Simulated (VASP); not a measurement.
# Si5P3 (P4mm) in VASP: a series of runs, part 2 of 2

VASP 6.6.1. Earlier steps stand in the parts before.

## (3) Single point, PBE

This run uses another cell than the first one, of 18.17 Å³/atom.

File INCAR:

```
ALGO = Normal
EDIFF = 1E-6
ENCUT = 500
GGA = PE
GGA_COMPAT = False
ISIF = 2
ISMEAR = 0
LASPH = True
LCHARG = True
LELF = True
LREAL = False
LVHAR = True
LWAVE = False
NBANDS = 28
NELM = 120
PREC = Accurate
SIGMA = 0.2
```

File KPOINTS:

```
k-points
0
Gamma
  3 3 3
```

File POSCAR:

```
Si5P3
1.0
    5.5062685552      0.0000000000      0.0000000000
    0.0000000000      5.5062685552      0.0000000000
    0.0000000000      0.0000000000      4.7956414617
Si P
5 3
Direct
    0.7984443474      0.5000000000      0.1364225194
    0.2015556526      0.5000000000      0.1364225194
    0.5000000000      0.7984443474      0.1364225194
    0.5000000000      0.2015556526      0.1364225194
    0.0000000000      0.0000000000      0.6742483439
    0.5000000000      0.0000000000      0.6993567041
    0.0000000000      0.5000000000      0.6993567041
    0.0000000000      0.0000000000      0.1869325402
```

Potentials or basis: VASP PAW PBE potentials, release 64 (Si, P).

Started as:

```sh
$ cat potpaw_PBE.64/Si/POTCAR potpaw_PBE.64/P/POTCAR > POTCAR
$ mpirun -np 1 vasp_std > vasp.out
```

OUTCAR:

```text
EDIFF = 1E-6
   ENCUT = 500
   GGA = PE
   ISIF = 2
   ISMEAR = 0
   LASPH = True
   LREAL = False
   NELM = 120
   PREC = Accurate

 ion  position               nearest neighbor table
   1  0.798  0.500  0.136-   2 2.22   3 2.32   4 2.32   7 2.37   7 2.92   8 2.98   8 2.98
   2  0.202  0.500  0.136-   1 2.22   3 2.32   4 2.32   7 2.37   7 2.92   8 2.98   8 2.98
   3  0.500  0.798  0.136-   4 2.22   2 2.32   1 2.32   6 2.37   6 2.92   8 2.98   8 2.98
   4  0.500  0.202  0.136-   3 2.22   2 2.32   1 2.32   6 2.37   6 2.92   8 2.98   8 2.98
   5  0.000  0.000  0.674-   8 2.34   8 2.46   7 2.76   6 2.76   7 2.76   6 2.76
   6  0.500  0.000  0.699-   3 2.37   4 2.37   5 2.76   5 2.76   4 2.92   3 2.92
   7  0.000  0.500  0.699-   1 2.37   2 2.37   5 2.76   5 2.76   2 2.92   1 2.92
   8  0.000  0.000  0.187-   5 2.34   5 2.46   3 2.98   4 2.98   1 2.98   2 2.98   1 2.98   2 2.98
                             3 2.98   4 2.98

  LATTYP: Found a simple tetragonal cell.
 ALAT       =     5.5062685552
 C/A-ratio  =     0.8709421659

  Lattice vectors:

 A1 = (   5.5062685552,   0.0000000000,   0.0000000000)
 A2 = (   0.0000000000,   5.5062685552,   0.0000000000)
 A3 = (   0.0000000000,   0.0000000000,   4.7956414617)

Analysis of symmetry for initial positions (statically):
=====================================================================
 Subroutine PRICEL returns:
 Original cell was already a primitive cell.

 Routine SETGRP: Setting up the symmetry group for a
 simple tetragonal supercell.

 Subroutine GETGRP returns: Found  8 space group operations
 (whereof  8 operations were pure point group operations)
 out of a pool of 16 trial point group operations.

The static configuration has the point symmetry C_4v.

Analysis of symmetry for dynamics (positions and initial velocities):
=====================================================================
 Subroutine PRICEL returns:
 Original cell was already a primitive cell.

 Routine SETGRP: Setting up the symmetry group for a
 simple tetragonal supercell.

 Subroutine GETGRP returns: Found  8 space group operations
 (whereof  8 operations were pure point group operations)
 out of a pool of 16 trial point group operations.

The dynamic configuration has the point symmetry C_4v.

 Subroutine INISYM returns: Found  8 space group operations
 (whereof  8 operations are pure point group operations),
 and found     1 'primitive' translations

----------------------------------------------------------------------------------------

                                     Primitive cell

  volume of cell :     145.3990

  direct lattice vectors                    reciprocal lattice vectors
     5.506268555  0.000000000  0.000000000     0.181611193  0.000000000  0.000000000
     0.000000000  5.506268555  0.000000000     0.000000000  0.181611193  0.000000000
     0.000000000  0.000000000  4.795641462     0.000000000  0.000000000  0.208522678

  length of vectors
     5.506268555  5.506268555  4.795641462     0.181611193  0.181611193  0.208522678

[... 43 lines left out ...]
 ===========================================

 Found      6 irreducible k-points:

 Following reciprocal coordinates:
            Coordinates               Weight
  0.000000  0.000000  0.000000      1.000000
  0.333333  0.000000  0.000000      4.000000
  0.333333  0.333333  0.000000      4.000000
  0.000000  0.000000  0.333333      2.000000
  0.333333  0.000000  0.333333      8.000000
  0.333333  0.333333  0.333333      8.000000
   k-points           NKPTS =      6   k-points in BZ     NKDIM =      6   number of bands    NBANDS=     28
   number of dos      NEDOS =    301   number of ions     NIONS =      8
   total plane-waves  NPLWV =  57600
   dimension x,y,z NGX =    40 NGY =   40 NGZ =   36
   dimension x,y,z NGXF=    80 NGYF=   80 NGZF=   72
   ions per type =               5   3
   NGX,Y,Z   is equivalent  to a cutoff of  12.08, 12.08, 12.48 a.u.
   NGXF,Y,Z  is equivalent  to a cutoff of  24.15, 24.15, 24.96 a.u.
 SYSTEM =  unknown system
   PREC   = accura    normal or accurate (medium, high low for compatibility)
   ISTART =      0    job   : 0-new  1-cont  2-samecut
   ICHARG =      2    charge: 1-file 2-atom 10-const
   ISPIN  =      1    spin polarized calculation?
   LNONCOLLINEAR =      F non collinear calculations
   LSORBIT =      F    spin-orbit coupling
   LASPH  =      T    aspherical Exc in radial PAW
   ENCUT  =  500.0 eV  36.75 Ry    6.06 a.u.  10.04 10.04  8.74*2*pi/ulx,y,z
   NELM   =    120;   NELMIN=  2; NELMDL= -5     # of ELM steps
   EDIFF  = 0.1E-05   stopping-criterion for ELM
   LREAL  =      F    real-space projection
   EDIFFG = 0.1E-04   stopping-criterion for IOM
   NSW    =      0    number of steps for IOM
   IBRION =     -1    ionic relax: 0-MD 1-quasi-New 2-CG
   NFREE  =      0    steps in history (QN), initial steepest desc. (CG)
   ISIF   =      2    stress and relaxation
   ISYM   =      2    0-nonsym 1-usesym 2-fastsym
   POTIM  = 0.5000    time-step for ionic-motion
   TEBEG  =    0.0;   TEEND  =   0.0 temperature during run
   PSTRESS=    0.0 pullay stress
   NELECT =      35.0000    total number of electrons
   NUPDOWN=      -1.0000    fix difference up-down
   EMIN   =  10.00;   EMAX   =-10.00  energy-range for DOS
   EFERMI =   0.00;   METHOD = LEGACY
   ISMEAR =     0;   SIGMA  =   0.20  broadening in eV -4-tet -1-fermi 0-gaus
   EFERMI_NEDOS =   21; number of points for ismear=-14 and -15
   IALGO  =     38    algorithm
   IMIX   =      4    mixing-type and parameters
     AMIX     =   0.40;   BMIX     =  1.00
     AMIX_MAG =   1.60;   BMIX_MAG =  1.00
  volume/ion in A,a.u.               =      18.17       122.65
  Fermi-wavevector in a.u.,A,eV,Ry     =   1.018381  1.924461 14.110604  1.037100
  Thomas-Fermi vector in A             =   2.151836
   LORBIT       =      0    0 simple, 1 ext, 2 COOP (PROOUT), +10 PAW based schemes
   GGA     = PE    functional components
   LHFCALC =     F    Hartree Fock is set to
   AEXX    =    0.0000 exact exchange contribution
   IVDW    =     0    specifies the selected vdW correction
   LEPSILON=     F    determine dielectric tensor
   LRPA    =     F    only Hartree local field effects (RPA)
 non-spin polarized calculation
 Gauss-broadening in eV      SIGMA  =   0.20
  energy-cutoff  :      500.00
  volume of cell :      145.40
 maximum number of plane-waves:      3708
   NGX = 21   NGY = 21   NGZ = 17

 number of electron      35.0000002 magnetization

 Free energy of the ion-electron system (eV)
  ---------------------------------------------------
  ext. energy  EPLUGINS =         0.00000000
  ---------------------------------------------------
  free energy    TOTEN  =       -39.45284243 eV

  energy without entropy =      -39.39048144  energy(sigma->0) =      -39.42166194

 E-fermi :   6.6184     XC(G=0): -10.0193

 val. band max:        6.5748075693   @ k =   0.3333   0.3333   0.0000
 cond. band min:       6.8831258461   @ k =   0.3333   0.0000   0.0000
 fundamental gap:      0.3083182768
 Fermi energy:         6.6183541493

 k-point     1 :       0.0000    0.0000    0.0000
  band No.  band energies     occupation
      1      -7.0161      2.00000
      2      -4.4555      2.00000
      3      -3.3800      2.00000
      4      -2.1149      2.00000
      5      -0.8235      2.00000
      6      -0.8235      2.00000
[... 175 lines left out ...]
     27      11.0727      0.00000
     28      11.0911      0.00000

------------------------ aborting loop because EDIFF is reached ----------------------------------------

  FORCE on cell =-STRESS in cart. coord.  units (eV):
  Direction    XX          YY          ZZ          XY          YZ          ZX
  --------------------------------------------------------------------------------------
  -------------------------------------------------------------------------------------
  Total       -0.1673603     -0.1673603      0.1828850      0.0000000      0.0000000      0.0000000
  in kB       -1.8441729     -1.8441729      2.0152422      0.0000000      0.0000000      0.0000000
  external PRESSURE =      -0.5577012 kB  Pullay stress =       0.0000000 kB

 VOLUME and BASIS-vectors are now :
 -----------------------------------------------------------------------------
  energy-cutoff  :      500.00
  volume of cell :      145.40
      direct lattice vectors                 reciprocal lattice vectors
     5.506268555  0.000000000  0.000000000     0.181611193  0.000000000  0.000000000
     0.000000000  5.506268555  0.000000000     0.000000000  0.181611193  0.000000000
     0.000000000  0.000000000  4.795641462     0.000000000  0.000000000  0.208522678

 POSITION                                       TOTAL-FORCE (eV/Angst)
 -----------------------------------------------------------------------------------
      4.39645      2.75313      0.65423         0.022793     -0.000000      0.004068
      1.10982      2.75313      0.65423        -0.022793     -0.000000      0.004068
      2.75313      4.39645      0.65423         0.000000      0.022793      0.004068
      2.75313      1.10982      0.65423         0.000000     -0.022793      0.004068
      0.00000      0.00000      3.23345         0.000000     -0.000000     -0.024424
      2.75313      0.00000      3.35386         0.000000     -0.000000     -0.001316
      0.00000      2.75313      3.35386         0.000000     -0.000000     -0.001316
      0.00000      0.00000      0.89646         0.000000     -0.000000      0.010783
 -----------------------------------------------------------------------------------
    total drift:                               -0.000000      0.000000      0.000539

  FREE ENERGIE OF THE ION-ELECTRON SYSTEM (eV)
  ---------------------------------------------------
  free  energy   TOTEN  =       -39.4528424308 eV

  energy  without entropy=      -39.3904814396  energy(sigma->0) =      -39.42166194
```

Wall time 34 s (1 thread of Intel Xeon 8481C, shared host); peak memory 0.22 GiB.

What came out:

```
Free energy            : -39.4528 eV
Pressure               : -0.1 GPa
Largest force          : 0.024 eV/Å
Band gap on the k mesh : zero (an odd number of electrons rules out a gap without spin polarisation)
```

Forces in eV/Å, atoms in the order of the input:
```
Si   0.023  0.000  0.004
Si  -0.023  0.000  0.004
Si   0.000  0.023  0.004
Si   0.000 -0.023  0.004
Si   0.000  0.000 -0.024
P    0.000  0.000 -0.001
P    0.000  0.000 -0.001
P    0.000  0.000  0.011
```

Levels at points of the mesh, in eV from the Fermi level:
```csv
k point,band 13,band 14,band 15,band 16,band 17,band 18,band 19,band 20,band 21,band 22
"(0.00, 0.00, 0.00)",-3.28,-2.45,-2.36,-1.82,-1.82,0.44,0.44,1.02,1.02,2.60
```

Caveat: the k points lie up to 0.44 Å⁻¹ apart, too coarse for converged energies and pressures of a metal; an odd number of electrons without spin polarisation forces a metal; a magnetic or distorted state may lie lower.

The gap in the log of VASP goes by the Fermi energy; the results here count the filled bands.